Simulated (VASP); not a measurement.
# GdN (Pm-3m) in VASP: a series of runs, part 2 of 2

VASP 6.6.1.

### 4 Single point, LDA+U, collinear spin

INCAR

```
PREC     = Accurate       # precision mode
ENCUT    = 600            # plane-wave cutoff, eV
EDIFF    = 1E-6           # SCF threshold, eV
ISMEAR   = 0              # smearing method
SIGMA    = 0.05           # smearing width, eV
LREAL    = False          # projectors in reciprocal space
LASPH    = True           # aspherical terms in the spheres
NELM     = 200            # most SCF steps
ALGO     = Normal         # electronic algorithm
ISIF     = 2              # what is computed and relaxed
LWAVE    = False          # write WAVECAR
LCHARG   = False          # write CHGCAR
ISPIN    = 2              # spin polarisation
MAGMOM   = 7.56 -0.05     # initial moments
LORBIT   = 11             # projections on sites
NUPDOWN  = 7.0            # fixed moment
LMAXMIX  = 6              # l up to which the mixer works
LDAU     = True           # DFT+U
LDAUTYPE = 2            
LDAUL    = 3 -1           # shell
LDAUU    = 1 0            # U, eV
LDAUJ    = 0 0          
LDAUPRINT= 1            
GGA      = CA             # functional
NBANDS   = 22             # bands
GGA_COMPAT= False
```

KPOINTS

```
regular mesh
0
Gamma
  6 6 6
```

POSCAR

```
GdN
1.0
    2.9935546500      0.0000000000      0.0000000000
    0.0000000000      2.9935546500      0.0000000000
    0.0000000000      0.0000000000      2.9935546500
Gd N
1 1
Direct
    0.0000000000      0.0000000000      0.0000000000
    0.5000000000      0.5000000000      0.5000000000
```

Potentials or basis: VASP PAW PBE potentials, release 64 (Gd, N).

Launch:

```bash
cat potpaw_PBE.64/Gd/POTCAR potpaw_PBE.64/N/POTCAR > POTCAR
mpirun -np 1 vasp_std > vasp.out
```

OUTCAR:

```text
PREC = Accurate
   ENCUT = 600
   EDIFF = 1E-6
   ISMEAR = 0
   LREAL = False
   LASPH = True
   NELM = 200
   ISIF = 2
   ISPIN = 2
   LORBIT = 11
   NUPDOWN = 7.0
   GGA = CA

 ion  position               nearest neighbor table
   1  0.000  0.000  0.000-   2 2.59   2 2.59   2 2.59   2 2.59   2 2.59   2 2.59   2 2.59   2 2.59

   2  0.500  0.500  0.500-   1 2.59   1 2.59   1 2.59   1 2.59   1 2.59   1 2.59   1 2.59   1 2.59

  LATTYP: Found a simple cubic cell.
 ALAT       =     2.9935546500

  Lattice vectors:

 A1 = (   2.9935546500,   0.0000000000,   0.0000000000)
 A2 = (   0.0000000000,   2.9935546500,   0.0000000000)
 A3 = (   0.0000000000,   0.0000000000,   2.9935546500)

Analysis of symmetry for initial positions (statically):
=====================================================================
 Subroutine PRICEL returns:
 Original cell was already a primitive cell.

 Routine SETGRP: Setting up the symmetry group for a
 simple cubic supercell.

 Subroutine GETGRP returns: Found 48 space group operations
 (whereof 48 operations were pure point group operations)
 out of a pool of 48 trial point group operations.

The static configuration has the point symmetry O_h .

Analysis of symmetry for dynamics (positions and initial velocities):
=====================================================================
 Subroutine PRICEL returns:
 Original cell was already a primitive cell.

 Routine SETGRP: Setting up the symmetry group for a
 simple cubic supercell.

 Subroutine GETGRP returns: Found 48 space group operations
 (whereof 48 operations were pure point group operations)
 out of a pool of 48 trial point group operations.

The dynamic configuration has the point symmetry O_h .

Analysis of structural, dynamic, and magnetic symmetry:
=====================================================================
 Subroutine PRICEL returns:
 Original cell was already a primitive cell.

[... 190 lines left out ...]
  ext. energy  EPLUGINS =         0.00000000
  ---------------------------------------------------
  free energy    TOTEN  =       -22.68772251 eV

  energy without entropy =      -22.68619445  energy(sigma->0) =      -22.68695848

 E-fermi :   4.6915     XC(G=0): -12.8636

 val. band max:        4.8846047696   @ k =   0.1667   0.0000   0.0000
 cond. band min:       4.7061528910   @ k =   0.0000   0.0000   0.0000
 fundamental gap:     -0.1784518786
 Fermi energy:         4.9182516856

 spin component 1

 k-point     1 :       0.0000    0.0000    0.0000
  band No.  band energies     occupation
      1     -39.2882      1.00000
      2     -15.9940      1.00000
      3     -15.9940      1.00000
      4     -15.9940      1.00000
      5      -8.5094      1.00000
      6       0.7622      1.00000
[... 489 lines left out ...]
     21      17.0585      0.00000
     22      17.0585      0.00000
 Fermi energy:         4.6915372379

 spin component 2

 k-point     1 :       0.0000    0.0000    0.0000
  band No.  band energies     occupation
      1     -36.5057      1.00000
      2     -13.8486      1.00000
      3     -13.8486      1.00000
      4     -13.8486      1.00000
      5      -8.4011      1.00000
      6       4.6086      0.99048
[... 489 lines left out ...]
     21      18.1831      0.00000
     22      18.1831      0.00000

------------------------ aborting loop because EDIFF is reached ----------------------------------------

  FORCE on cell =-STRESS in cart. coord.  units (eV):
  Direction    XX          YY          ZZ          XY          YZ          ZX
  --------------------------------------------------------------------------------------
  -------------------------------------------------------------------------------------
  Total       -0.7958792     -0.7958792     -0.7958792      0.0000000     -0.0000000      0.0000000
  in kB      -47.5331015    -47.5331015    -47.5331015      0.0000000     -0.0000000      0.0000000
  external PRESSURE =     -47.5331015 kB  Pullay stress =       0.0000000 kB

 VOLUME and BASIS-vectors are now :
 -----------------------------------------------------------------------------
  energy-cutoff  :      600.00
  volume of cell :       26.83
      direct lattice vectors                 reciprocal lattice vectors
     2.993554650  0.000000000  0.000000000     0.334051025  0.000000000  0.000000000
     0.000000000  2.993554650  0.000000000     0.000000000  0.334051025  0.000000000
     0.000000000  0.000000000  2.993554650     0.000000000  0.000000000  0.334051025

 POSITION                                       TOTAL-FORCE (eV/Angst)
 -----------------------------------------------------------------------------------
      0.00000      0.00000      0.00000         0.000000      0.000000      0.000000
      1.49678      1.49678      1.49678         0.000000      0.000000      0.000000
 -----------------------------------------------------------------------------------
    total drift:                                0.000000      0.000000     -0.000000

  FREE ENERGIE OF THE ION-ELECTRON SYSTEM (eV)
  ---------------------------------------------------
  free  energy   TOTEN  =       -22.6877225118 eV

  energy  without entropy=      -22.6861944466  energy(sigma->0) =      -22.68695848

 total charge

# of ion       s       p       d       f       tot
--------------------------------------------------
    1        2.036   5.603   0.591   7.064  15.294
    2        1.225   2.358   0.000   0.000   3.583
--------------------------------------------------
tot          3.261   7.961   0.591   7.064  18.877

 magnetization (x)

# of ion       s       p       d       f       tot
--------------------------------------------------
    1        0.001  -0.051   0.104   6.749   6.803
    2       -0.001  -0.029   0.000   0.000  -0.030
--------------------------------------------------
tot          0.001  -0.080   0.104   6.749   6.774
```

OSZICAR:

```text
N       E                     dE             d eps       ncg     rms          rms(c)
DAV:   1     0.144377220306E+03    0.14438E+03   -0.92220E+03  2446   0.638E+03
DAV:   2    -0.349427571552E+01   -0.14787E+03   -0.12591E+03  2414   0.569E+02
DAV:   3    -0.211098387294E+02   -0.17616E+02   -0.17023E+02  2586   0.128E+02
DAV:   4    -0.234993470763E+02   -0.23895E+01   -0.23655E+01  3256   0.305E+01
[... 17 lines left out ...]
DAV:  22    -0.226876376226E+02    0.89679E-03   -0.26571E-03  2272   0.331E+00    0.364E-01
DAV:  23    -0.226877178381E+02   -0.80215E-04   -0.89475E-04  3276   0.493E-01    0.277E-01
DAV:  24    -0.226877351823E+02   -0.17344E-04   -0.13517E-04  2998   0.826E-02    0.255E-01
DAV:  25    -0.226877223939E+02    0.12788E-04   -0.31373E-05  2562   0.301E-01    0.303E-01
DAV:  26    -0.226877225118E+02   -0.11787E-06   -0.42566E-06  2488   0.715E-02
   1 F= -.22687723E+02 E0= -.22686958E+02  d E =-.152807E-02  mag=     7.0000
```

Run time: 41 s. Hardware: 1 thread of Intel Xeon 8481C, shared host; peak memory 0.16 GiB.

Results:

- Free energy: -22.6877 eV
- Pressure: -4.8 GPa
- Net moment: 7.00 μB per cell
- Site moments: Gd +6.80; N -0.03 μB
- Valence electrons inside the program's atomic spheres: Gd 15.29; N 3.58

Eigenvalues of the final occupation matrices:
```
    site  spin  trace                         eigenvalues
site 1 f     1   6.91  0.98 0.98 0.98 0.99 0.99 0.99 0.99
site 1 f     2   0.16  0.01 0.01 0.01 0.02 0.02 0.02 0.07
```

Caveat: the cell stands under tension; the PAW data sets were made with another functional, which shifts forces and pressure a little; spin-orbit coupling is left out, which moves the levels of the heavy elements; the total moment is fixed, so each spin has its own Fermi level and the state may be an excited one; a cell with one magnetic atom can't hold antiferromagnetic order, which such compounds often take.

### 5 Single point, LDA+U, collinear spin

INCAR

```
ALGO = Normal
EDIFF = 1E-6
ENCUT = 600
GGA = CA
GGA_COMPAT = False
ISIF = 2
ISMEAR = 0
ISPIN = 2
LASPH = True
LCHARG = False
LDAU = True
LDAUJ = 0 0
LDAUL = 3 -1
LDAUPRINT = 1
LDAUTYPE = 2
LDAUU = 1 0
LMAXMIX = 6
LORBIT = 11
LREAL = False
LWAVE = False
MAGMOM = 6.86 -0.08
NBANDS = 22
NELM = 200
PREC = Accurate
SIGMA = 0.05
```

KPOINTS

```
k-points
0
Gamma
  6 6 6
```

POSCAR is that of step 4.

Launch:

```bash
cat potpaw_PBE.64/Gd/POTCAR potpaw_PBE.64/N/POTCAR > POTCAR
mpirun -np 1 vasp_std > vasp.out
```

It took 42 s on 1 thread of Intel Xeon 8481C, shared host; peak memory 0.16 GiB.

It converged, with:

| Item | Value |
| --- | --- |
| Free energy | -22.6913 eV |
| Pressure | -5.1 GPa |
| Net moment | 6.93 μB per cell |
| Site moments | Gd +6.79; N -0.06 μB |
| Valence electrons inside the program's atomic spheres | Gd 15.30; N 3.58 |

Levels at points of the mesh, in eV from the Fermi level:
Spin up:
```csv
k point,band 12,band 13,band 14,band 15,band 16,band 17,band 18,band 19
"(0.00, 0.00, 0.00)",-3.89,-1.04,-1.04,0.43,0.43,0.43,5.05,7.74
"(0.50, 0.00, 0.00)",-3.87,-3.87,-1.30,-1.30,0.12,6.52,7.91,7.91
"(0.50, 0.50, 0.00)",-3.85,-1.52,-1.52,0.57,0.72,3.24,4.37,4.37
"(0.50, 0.50, 0.50)",-3.92,-3.92,-3.92,-3.77,8.26,8.26,8.26,11.05
```
Spin down:
```
           k point  band 6  band 7  band 8  band 9  band 10  band 11
(0.00, 0.00, 0.00)   -0.28   -0.28   -0.22   -0.22    -0.22     1.64
(0.50, 0.00, 0.00)   -4.66   -1.17   -1.17    0.99     1.27     1.49
(0.50, 0.50, 0.00)   -1.79   -1.79   -0.38    1.44     1.63     1.63
(0.50, 0.50, 0.50)   -4.77   -4.77   -4.77    1.66     1.66     1.66
```

Eigenvalues of the final occupation matrices:
```
    site  spin  trace                         eigenvalues
site 1 f     1   6.91  0.98 0.98 0.98 0.99 0.99 0.99 0.99
site 1 f     2   0.16  0.01 0.01 0.01 0.02 0.02 0.02 0.07
```

Caveat: the cell stands under tension; the PAW data sets were made with another functional, which shifts forces and pressure a little; spin-orbit coupling is left out, which moves the levels of the heavy elements; a cell with one magnetic atom can't hold antiferromagnetic order, which such compounds often take.

### 6 The runs side by side

| spin | fixed moment (μB) | pressure (GPa) | moment (μB) |
| --- | --- | --- | --- |
| collinear | 6.3 | -5.0 | 6.30 |
| collinear, zero start | 0.0 | -14.1 | 0.00 |
| collinear | 7.0 | -4.8 | 7.00 |
| collinear | - | -5.1 | 6.93 |

Alike in all rows: task single point; level LDA+U; potentials or basis VASP PAW PBE potentials, release 64 (Gd, N); Gd f U = 1.0 eV; cell as given; k mesh 6 × 6 × 6; cutoff (eV) 600; smearing gaussian 0.05 eV.

Caveats: the cell stands under tension; the PAW data sets were made with another functional, which shifts forces and pressure a little; spin-orbit coupling is left out, which moves the levels of the heavy elements; a cell with one magnetic atom can't hold antiferromagnetic order, which such compounds often take (at least some runs); the total moment is fixed, so each spin has its own Fermi level and the state may be an excited one (at least some runs); the total moment is fixed, so each spin has its own Fermi level (at least some runs).

Absolute energies hang on the potentials; compare differences alone.
